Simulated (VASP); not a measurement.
A run of VASP 6.6.1:

File INCAR:

```
SYSTEM = Mo5S8
ALGO     = Normal         ! electronic algorithm
EDIFF    = 1E-6           ! SCF threshold, eV
ENCUT    = 400            ! plane-wave cutoff, eV
GGA      = PS             ! functional
GGA_COMPAT= .FALSE.      
ISIF     = 2              ! what is computed and relaxed
ISMEAR   = 0              ! smearing method
LASPH    = .TRUE.         ! aspherical terms in the spheres
LCHARG   = .FALSE.        ! write CHGCAR
LREAL    = .FALSE.        ! projectors in reciprocal space
LWAVE    = .FALSE.        ! write WAVECAR
NBANDS   = 71             ! bands
NELM     = 120            ! most SCF steps
NELMDL   = -8           
PREC     = Accurate       ! precision mode
SIGMA    = 0.05           ! smearing width, eV
```

Contents of KPOINTS:

```
k-points
0
G
  2 2 1
  0 0 0
```

The input POSCAR:

```
Mo5S8
1.0
    6.3600000000      0.0000000000      0.0000000000
   -3.1800000000      5.5079220000      0.0000000000
    0.0000000000      0.0000000000     14.1500000000
Mo S
5 8
Direct
    0.0068025368     -0.0038275968      0.1863082620
    0.0068302311      0.4945727931      0.1863185825
    0.5021481549     -0.0071031660      0.1834702056
    0.5119833878      0.4978951810      0.1850043193
    0.4982025534      0.9907349561      0.3852875769
    0.3404865122      0.1745968325      0.3019789719
    0.3398270797      0.1624423209      0.0771350458
    0.3401772369      0.6489170109      0.3021975866
    0.3398564609      0.6611603093      0.0770961435
    0.8342386197      0.1590112519      0.2963421340
    0.8368137935      0.1603743773      0.0776186597
    0.8434545799      0.6637052486      0.2940182494
    0.8439645531      0.6639110811      0.0761995628
```

Potentials or basis: VASP PAW PBE potentials, release 64 (Mo_sv, S).

Run with:

```bash
$ cat potpaw_PBE.64/Mo_sv/POTCAR potpaw_PBE.64/S/POTCAR > POTCAR
$ mpirun -np 1 vasp_std > vasp.out
```

Hardware: 1 thread of Intel Xeon 8259CL, on a shared host.

Question: Estimate the wall time of this run.

Answer: Wall time 8.2 min on 1 thread of Intel Xeon 8259CL, with other jobs on the host, peak memory 0.45 GiB. Counts: scf iterations 29, k points 4.
